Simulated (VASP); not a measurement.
# Lu (Fd-3m) in VASP: further runs

Lu is run at these levels: PBE; tasks: single point, relaxation of cell and atoms.

Program: VASP 6.6.1. These are calculated values, not measurements. Logs are shortened: lines on timing, memory, paths and dates and some standing lists are left out, and cuts for length are marked.

### 1 The cell of the first run

Symmetry: Fd-3m, No. 227, cubic system. The conventional cell has a = 5.969 Å, b = 5.969 Å, c = 5.969 Å, α = 90.00°, β = 90.00°, γ = 90.00°. Lu (site symmetry -43m) has 4 Lu at 2.58 Å within 3.4 Å.

This isn't the form of Lu at room conditions, which is hcp.

### 2 Single point, PBE

INCAR reads:

```
SYSTEM = Lu
PREC = Accurate
ENCUT = 520
EDIFF = 1E-7
ISMEAR = 1
SIGMA = 0.1
LREAL = .False.
LASPH = .True.
NELM = 80
ALGO = Normal
ISIF = 2
LWAVE = .False.
LCHARG = .False.
GGA = PE
NBANDS = 32
```

KPOINTS reads:

```
regular mesh
0
Gamma
  6 6 6
  0 0 0
```

POSCAR reads:

```
Lu
1.0
    0.0000000000      2.9845200977      2.9845200977
    2.9845200977      0.0000000000      2.9845200977
    2.9845200977      2.9845200977      0.0000000000
Lu
2
Direct
    0.0000000000      0.0000000000      0.0000000000
    0.2500000000      0.2500000000      0.2500000000
```

Potentials or basis: VASP PAW PBE potentials, release 64 (Lu).

The run is started by

```console
$ cat potpaw_PBE.64/Lu/POTCAR > POTCAR
$ mpirun -np 1 vasp_std > vasp.out
```

OUTCAR:

```text
SYSTEM = Lu
   PREC = Accurate
   ENCUT = 520
   EDIFF = 1E-7
   ISMEAR = 1
   LREAL = .False.
   LASPH = .True.
   NELM = 80
   ISIF = 2
   GGA = PE

 ion  position               nearest neighbor table
   1  0.000  0.000  0.000-   2 2.58   2 2.58   2 2.58   2 2.58
   2  0.250  0.250  0.250-   1 2.58   1 2.58   1 2.58   1 2.58

  LATTYP: Found a face centered cubic cell.
 ALAT       =     5.9690401954

  Lattice vectors:

 A1 = (   0.0000000000,   2.9845200977,   2.9845200977)
 A2 = (   2.9845200977,   0.0000000000,   2.9845200977)
 A3 = (   2.9845200977,   2.9845200977,   0.0000000000)

Analysis of symmetry for initial positions (statically):
=====================================================================
 Subroutine PRICEL returns:
 Original cell was already a primitive cell.

 Routine SETGRP: Setting up the symmetry group for a
 face centered cubic supercell.

 Subroutine GETGRP returns: Found 48 space group operations
 (whereof 24 operations were pure point group operations)
 out of a pool of 48 trial point group operations.

The static configuration has the point symmetry T_d .
 The point group associated with its full space group is O_h .

Analysis of symmetry for dynamics (positions and initial velocities):
=====================================================================
 Subroutine PRICEL returns:
 Original cell was already a primitive cell.

 Routine SETGRP: Setting up the symmetry group for a
 face centered cubic supercell.

 Subroutine GETGRP returns: Found 48 space group operations
 (whereof 24 operations were pure point group operations)
 out of a pool of 48 trial point group operations.

The dynamic configuration has the point symmetry T_d .
 The point group associated with its full space group is O_h .

 Subroutine INISYM returns: Found 48 space group operations
 (whereof 24 operations are pure point group operations),
 and found     1 'primitive' translations

----------------------------------------------------------------------------------------

                                     Primitive cell

  volume of cell :      53.1684

  direct lattice vectors                    reciprocal lattice vectors
     0.000000000  2.984520098  2.984520098    -0.167531122  0.167531122  0.167531122
     2.984520098  0.000000000  2.984520098     0.167531122 -0.167531122  0.167531122
     2.984520098  2.984520098  0.000000000     0.167531122  0.167531122 -0.167531122

  length of vectors
     4.220748799  4.220748799  4.220748799     0.290172415  0.290172415  0.290172415

  position of ions in fractional coordinates (direct lattice)
     0.000000000  0.000000000  0.000000000
     0.250000000  0.250000000  0.250000000

  ion indices of the primitive-cell ions
   primitive index   ion index
                 1           1
                 2           2

----------------------------------------------------------------------------------------

 KPOINTS: regular mesh

Automatic generation of k-mesh.
 Grid dimensions read from file:
 generate k-points for:    6    6    6

 Generating k-lattice:

  Cartesian coordinates                     Fractional coordinates (reciprocal lattice)
    -0.027921854  0.027921854  0.027921854     0.166666667  0.000000000  0.000000000
     0.027921854 -0.027921854  0.027921854     0.000000000  0.166666667  0.000000000
     0.027921854  0.027921854 -0.027921854     0.000000000  0.000000000  0.166666667

  Length of vectors
     0.048362069  0.048362069  0.048362069

  Shift w.r.t. Gamma in fractional coordinates (k-lattice)
     0.000000000  0.000000000  0.000000000

 Subroutine IBZKPT returns following result:
 ===========================================

 Found     16 irreducible k-points:

 Following reciprocal coordinates:
            Coordinates               Weight
  0.000000  0.000000  0.000000      1.000000
  0.166667  0.000000  0.000000      8.000000
  0.333333  0.000000  0.000000      8.000000
  0.500000  0.000000  0.000000      4.000000
  0.166667  0.166667  0.000000      6.000000
  0.333333  0.166667  0.000000     24.000000
[... 46 lines left out ...]
      2     -54.0801      2.00000
      3     -25.8944      2.00000
      4     -25.8944      2.00000
      5     -25.8944      2.00000
      6     -24.4645      2.00000
[... 24 lines left out ...]
     31       5.4272      0.00000
     32      10.7997      0.00000

 k-point     2 :       0.1667    0.0000    0.0000
  band No.  band energies     occupation
      1     -54.6701      2.00000
      2     -54.1116      2.00000
      3     -25.9427      2.00000
      4     -25.9427      2.00000
      5     -25.9008      2.00000
      6     -24.4630      2.00000
[... 24 lines left out ...]
     31       5.3726      0.00000
     32      10.6017      0.00000

 k-point     3 :       0.3333    0.0000    0.0000
  band No.  band energies     occupation
      1     -54.5976      2.00000
      2     -54.1879      2.00000
      3     -26.0300      2.00000
      4     -26.0300      2.00000
      5     -25.9196      2.00000
      6     -24.4522      2.00000
[... 24 lines left out ...]
     31       6.1735      0.00000
     32       9.9345      0.00000

 k-point     4 :       0.5000    0.0000    0.0000
  band No.  band energies     occupation
      1     -54.5484      2.00000
      2     -54.2389      2.00000
      3     -26.0700      2.00000
      4     -26.0700      2.00000
      5     -25.9316      2.00000
      6     -24.4429      2.00000
[... 24 lines left out ...]
     31       7.1539      0.00000
     32       8.1852      0.00000

 k-point     5 :       0.1667    0.1667    0.0000
  band No.  band energies     occupation
      1     -54.6595      2.00000
      2     -54.1229      2.00000
      3     -25.9990      2.00000
      4     -25.9990      2.00000
      5     -25.8033      2.00000
      6     -24.5731      2.00000
[... 304 lines left out ...]
     31       7.2954      0.00000
     32       7.2954      0.00000

 k-point    14 :       0.5000    0.3333    0.1667
  band No.  band energies     occupation
      1     -54.5280      2.00000
      2     -54.2599      2.00000
      3     -26.2266      2.00000
      4     -26.1422      2.00000
      5     -25.5789      2.00000
      6     -24.8061      2.00000
[... 24 lines left out ...]
     31       6.3857      0.00000
     32       7.4906      0.00000

 k-point    15 :      -0.3333    0.3333    0.1667
  band No.  band energies     occupation
      1     -54.4720      2.00000
      2     -54.3172      2.00000
      3     -26.2722      2.00000
      4     -26.1820      2.00000
      5     -25.4753      2.00000
      6     -24.9055      2.00000
[... 24 lines left out ...]
     31       6.4212      0.00000
     32       8.2220      0.00000

 k-point    16 :      -0.3333    0.5000    0.1667
  band No.  band energies     occupation
      1     -54.3949      2.00000
      2     -54.3949      2.00000
      3     -26.2552      2.00000
      4     -26.2552      2.00000
      5     -25.1975      2.00000
      6     -25.1975      2.00000
[... 24 lines left out ...]
     31       7.7981      0.00000
     32       7.7981      0.00000

------------------------ aborting loop because EDIFF is reached ----------------------------------------

  FORCE on cell =-STRESS in cart. coord.  units (eV):
  Direction    XX          YY          ZZ          XY          YZ          ZX
  --------------------------------------------------------------------------------------
  -------------------------------------------------------------------------------------
  Total        5.2520696      5.2520696      5.2520696     -0.0000000      0.0000000      0.0000000
  in kB      158.2659665    158.2659665    158.2659665     -0.0000000      0.0000000      0.0000000
  external PRESSURE =     158.2659665 kB  Pullay stress =       0.0000000 kB

 VOLUME and BASIS-vectors are now :
 -----------------------------------------------------------------------------
  energy-cutoff  :      520.00
  volume of cell :       53.17
      direct lattice vectors                 reciprocal lattice vectors
     0.000000000  2.984520098  2.984520098    -0.167531122  0.167531122  0.167531122
     2.984520098  0.000000000  2.984520098     0.167531122 -0.167531122  0.167531122
     2.984520098  2.984520098  0.000000000     0.167531122  0.167531122 -0.167531122

 POSITION                                       TOTAL-FORCE (eV/Angst)
 -----------------------------------------------------------------------------------
      0.00000      0.00000      0.00000         0.000000      0.000000      0.000000
      1.49226      1.49226      1.49226        -0.000000     -0.000000     -0.000000
 -----------------------------------------------------------------------------------
    total drift:                               -0.000000      0.000000      0.000000

  FREE ENERGIE OF THE ION-ELECTRON SYSTEM (eV)
  ---------------------------------------------------
  free  energy   TOTEN  =        -3.6831840385 eV

  energy  without entropy=       -3.6828500313  energy(sigma->0) =       -3.68307270
```

Wall time 35 s (1 thread of Intel Xeon Platinum 8488C (Sapphire Rapids), shared host); peak memory 0.19 GiB.

Results:

```
Free energy            : -3.6832 eV
Pressure               : 15.8 GPa
Band gap on the k mesh : zero (bands 25 and 26 overlap by 0.85 eV)
```

Caveat: the cell stands under pressure; spin-orbit coupling is left out, which moves the levels of the heavy elements.

### 3 Relaxation of cell and atoms, PBE

This run uses another cell than the first one, of 38.27 Å³/atom.

INCAR reads:

```
ALGO = Normal
EDIFF = 1E-6
EDIFFG = -0.02
ENCUT = 600
GGA = PE
IBRION = 2
ISIF = 3
ISMEAR = 1
LASPH = T
LCHARG = F
LREAL = F
LWAVE = F
NELM = 60
NSW = 80
PREC = Accurate
SIGMA = 0.1
```

KPOINTS reads:

```
k-points
0
Gamma
  6 6 6
```

POSCAR reads:

```
Lu
1.0
    0.0000000000      3.3700000000      3.3700000000
    3.3700000000      0.0000000000      3.3700000000
    3.3700000000      3.3700000000      0.0000000000
Lu
2
Direct
    0.0000000000      0.0000000000      0.0000000000
    0.2500000000      0.2500000000      0.2500000000
```

Potentials or basis: VASP PAW PBE potentials, release 64 (Lu).

The run is started by

```console
$ cat potpaw_PBE.64/Lu/POTCAR > POTCAR
$ mpirun -np 1 vasp_std > vasp.out
```

It took 3.6 min on 1 thread of Intel Xeon 8481C, shared host; peak memory 0.26 GiB.

Results (log left out):

```
Free energy                           : -5.0360 eV
Relaxed volume                        : 51.19 Å³/atom
Relaxed cell                          : a = 5.251 Å, b = 5.251 Å, c = 5.251 Å, α = 60.00°, β = 60.00°, γ = 60.00°
Space group after relaxing (to 0.1 Å) : Fd-3m (No. 227)
Energy gained by relaxing             : 142.0 meV/atom
Ionic steps                           : 3
Pressure after relaxing               : 0.0 GPa
Band gap on the k mesh                : zero (bands 25 and 26 overlap by 1.04 eV)
```

Step by step:
| step | energy change (eV) | largest force (eV/Å) | pressure (GPa) | volume (Å³) |
| --- | --- | --- | --- | --- |
| 1 | 0.0000 | 0.0000 | 4.43 | 76.55 |
| 2 | -0.2245 | 0.0000 | 1.57 | 88.89 |
| 3 | -0.2841 | 0.0000 | 0.05 | 102.38 |

Final structure:
```yaml
crystal:
  lattice:
    - [0.00000, 3.71306, 3.71306]
    - [3.71306, 0.00000, 3.71306]
    - [3.71306, 3.71306, 0.00000]
  atoms:
    - { symbol: Lu, position: [0.00000, 0.00000, 0.00000] }
    - { symbol: Lu, position: [0.25000, 0.25000, 0.25000] }
```

Levels at points of the mesh, in eV from the Fermi level:
```
           k point  band 20  band 21  band 22  band 23  band 24  band 25  band 26  band 27  band 28  band 29
(0.00, 0.00, 0.00)    -5.90    -5.90    -5.90    -4.44     0.37     0.37     0.42     0.42     0.42     1.79
(0.50, 0.00, 0.00)    -5.91    -5.90    -5.90    -2.91    -1.00     0.23     0.30     0.30     0.63     0.63
(0.50, 0.50, 0.00)    -5.91    -5.91    -5.91    -1.58    -1.58    -0.51    -0.51     0.78     0.78     2.20
```

Caveat: the volume moved by over 15 % at a fixed basis, so the end points are rough; spin-orbit coupling is left out, which moves the levels of the heavy elements.

### 4 Relaxation of cell and atoms, PBE, target pressure 15 GPa, at which the enthalpy is minimised

This run uses another cell than the first one, of 38.27 Å³/atom.

INCAR reads:

```
  PREC = Accurate
  ENCUT = 600
  EDIFF = 1E-6
  ISMEAR = 1
  SIGMA = 0.1
  LREAL = F
  LASPH = T
  NELM = 60
  ALGO = Normal
  ISIF = 3
  LWAVE = F
  LCHARG = F
  GGA = PE
  IBRION = 2
  NSW = 80
  EDIFFG = -0.02
  PSTRESS = 150.0
```

KPOINTS reads:

```
regular mesh
0
Gamma
  6 6 6
```

POSCAR is that of step 3.

The run is started by

```console
$ cat potpaw_PBE.64/Lu/POTCAR > POTCAR
$ mpirun -np 1 vasp_std > vasp.out
```

Wall time 4.6 min (1 thread of Intel Xeon 8481C, shared host); peak memory 0.29 GiB.

The run converged. Its results:

- Free energy: -3.7363 eV
- Relaxed volume: 26.85 Å³/atom
- Relaxed cell: a = 4.235 Å, b = 4.235 Å, c = 4.235 Å, α = 60.00°, β = 60.00°, γ = 60.00°
- Space group after relaxing (to 0.1 Å): Fd-3m (No. 227)
- Energy change on relaxing (the run minimises the enthalpy): +507.9 meV/atom
- Ionic steps: 4
- Pressure after relaxing: 14.9 GPa
- Band gap on the k mesh: zero (bands 25 and 26 overlap by 0.80 eV)

Step by step:
| step | energy change (eV) | largest force (eV/Å) | pressure (GPa) | volume (Å³) |
| --- | --- | --- | --- | --- |
| 1 | 0.0000 | 0.0000 | 4.43 | 76.55 |
| 2 | 1.2072 | 0.0000 | 18.96 | 51.85 |
| 3 | 0.9793 | 0.0000 | 14.35 | 54.10 |
| 4 | 1.0157 | 0.0000 | 14.91 | 53.70 |

Final structure:
```xyz
2
Lattice="0.0000 2.9944 2.9944 2.9944 0.0000 2.9944 2.9944 2.9944 0.0000" Properties=species:S:1:pos:R:3 pbc="T T T"
Lu    2.9944    2.9944    5.9889
Lu    1.4972    1.4972    1.4972
```

Levels at points of the mesh, in eV from the Fermi level:
```
           k point  band 23  band 24  band 25  band 26  band 27  band 28
(0.00, 0.00, 0.00)    -5.27    -0.30    -0.30     1.07     1.07     1.07
(0.50, 0.00, 0.00)    -2.32    -1.14    -0.28    -0.28     0.98     0.98
(0.50, 0.50, 0.00)    -1.83    -1.83     0.41     0.41     1.15     1.15
```

Caveat: the cell is relaxed towards a set pressure, so the run minimises the enthalpy, not the energy; the volume moved by over 15 % at a fixed basis, so the end points are rough; spin-orbit coupling is left out, which moves the levels of the heavy elements.

### 5 Single point, PBE

This run uses another cell than the first one, of 50.50 Å³/atom.

INCAR reads:

```
SYSTEM = Lu
PREC     = Accurate       ! precision mode
ENCUT    = 520            ! plane-wave cutoff, eV
EDIFF    = 1E-7           ! SCF threshold, eV
ISMEAR   = 1              ! smearing method
SIGMA    = 0.1            ! smearing width, eV
LREAL    = .FALSE.        ! projectors in reciprocal space
LASPH    = .TRUE.         ! aspherical terms in the spheres
NELM     = 80             ! most SCF steps
ALGO     = Normal         ! electronic algorithm
ISIF     = 2              ! what is computed and relaxed
LWAVE    = .FALSE.        ! write WAVECAR
LCHARG   = .FALSE.        ! write CHGCAR
GGA      = PE             ! functional
NBANDS   = 32             ! bands
```

KPOINTS reads:

```
regular mesh
0
G
  6 6 6
  0 0 0
```

POSCAR reads:

```
Lu
1.0
    0.0000000000      3.6963352763      3.6963352763
    3.6963352763      0.0000000000      3.6963352763
    3.6963352763      3.6963352763      0.0000000000
Lu
2
Direct
    0.0000000000      0.0000000000      0.0000000000
    0.2500000000      0.2500000000      0.2500000000
```

The run is started by

```console
$ cat potpaw_PBE.64/Lu/POTCAR > POTCAR
$ mpirun -np 1 vasp_std > vasp.out
```

Run time: 61 s. Hardware: 1 thread of Intel Xeon 8481C, shared host; peak memory 0.26 GiB.

Results (log left out):

```yaml
Free_energy: -5.0399 eV
Pressure: 0.1 GPa
Band_gap_on_the_k_mesh: zero (bands 25 and 26 overlap by 1.07 eV)
```

Levels at points of the mesh, in eV from the Fermi level:
```csv
k point,band 22,band 23,band 24,band 25,band 26,band 27
"(0.00, 0.00, 0.00)",-5.87,-4.46,0.37,0.37,0.44,0.44
"(0.50, 0.00, 0.00)",-5.88,-2.90,-0.99,0.24,0.29,0.29
"(0.50, 0.50, 0.00)",-5.89,-1.56,-1.56,-0.53,-0.53,0.79
```

Caveat: spin-orbit coupling is left out, which moves the levels of the heavy elements.

### 6 Single point, PBE

This run uses another cell than the first one, of 19.51 Å³/atom.

INCAR reads:

```
ALGO     = Normal         # electronic algorithm
EDIFF    = 1E-7           # SCF threshold, eV
ENCUT    = 520            # plane-wave cutoff, eV
GGA      = PE             # functional
ISIF     = 2              # what is computed and relaxed
ISMEAR   = 1              # smearing method
LASPH    = T              # aspherical terms in the spheres
LCHARG   = T              # write CHGCAR
LELF     = T              # ELF
LREAL    = F              # projectors in reciprocal space
LVHAR    = T            
LWAVE    = F              # write WAVECAR
NBANDS   = 32             # bands
NELM     = 80             # most SCF steps
PREC     = Accurate       # precision mode
SIGMA    = 0.1            # smearing width, eV
```

KPOINTS reads:

```
k-points
0
Gamma
  6 6 6
```

POSCAR reads:

```
Lu
1.0
    0.0000000000      2.6922657743      2.6922657743
    2.6922657743      0.0000000000      2.6922657743
    2.6922657743      2.6922657743      0.0000000000
Lu
2
Direct
    0.0000000000      0.0000000000      0.0000000000
    0.2500000000      0.2500000000      0.2500000000
```

Potentials or basis: VASP PAW PBE potentials, release 64 (Lu).

The run is started by

```console
$ cat potpaw_PBE.64/Lu/POTCAR > POTCAR
$ mpirun -np 1 vasp_std > vasp.out
```

Run time: 31 s. Hardware: 1 thread of Intel Xeon 8481C, shared host; peak memory 0.17 GiB.

It converged, with:

```yaml
Free_energy: -1.1178 eV
Pressure: 49.0 GPa
Band_gap_on_the_k_mesh: zero (bands 25 and 26 overlap by 1.98 eV)
```

Levels at points of the mesh, in eV from the Fermi level:
| k point | band 23 | band 24 | band 25 | band 26 | band 27 | band 28 |
| --- | --- | --- | --- | --- | --- | --- |
| (0.00, 0.00, 0.00) | -5.39 | -1.18 | -1.18 | 1.38 | 1.38 | 1.38 |
| (0.50, 0.00, 0.00) | -1.81 | -1.72 | -0.93 | -0.93 | 0.83 | 0.83 |
| (0.50, 0.50, 0.00) | -2.96 | -2.96 | 1.01 | 1.01 | 2.36 | 2.36 |

Caveat: the cell stands under pressure; spin-orbit coupling is left out, which moves the levels of the heavy elements.

### 7 Overview

```tsv
task	cell	cutoff (eV)	gap on the mesh (eV)	pressure (GPa)
single point	a = 4.221 Å, angles 60.0°, 2 atoms	520	none	15.8
relaxation of cell and atoms	relaxed from a = 4.766 Å, angles 60.0°, 2 atoms	600	none	0.0
relaxation of cell and atoms	relaxed to 15 GPa from a = 4.766 Å, angles 60.0°, 2 atoms	600	none	14.9
single point	a = 5.227 Å, angles 60.0°, 2 atoms	520	none	0.1
single point	a = 3.807 Å, angles 60.0°, 2 atoms	520	none	49.0
```

Alike in all rows: level PBE; potentials or basis VASP PAW PBE potentials, release 64 (Lu); no spin polarisation; k mesh 6 × 6 × 6; smearing methfessel-paxton 0.1 eV.

Caveats: spin-orbit coupling is left out, which moves the levels of the heavy elements; the cell stands under pressure (at least some runs); the volume moved by over 15 % at a fixed basis, so the end points are rough (at least some runs); the cell is relaxed towards a set pressure, so the run minimises the enthalpy, not the energy (at least some runs).

Absolute energies hang on the potentials; compare differences alone.
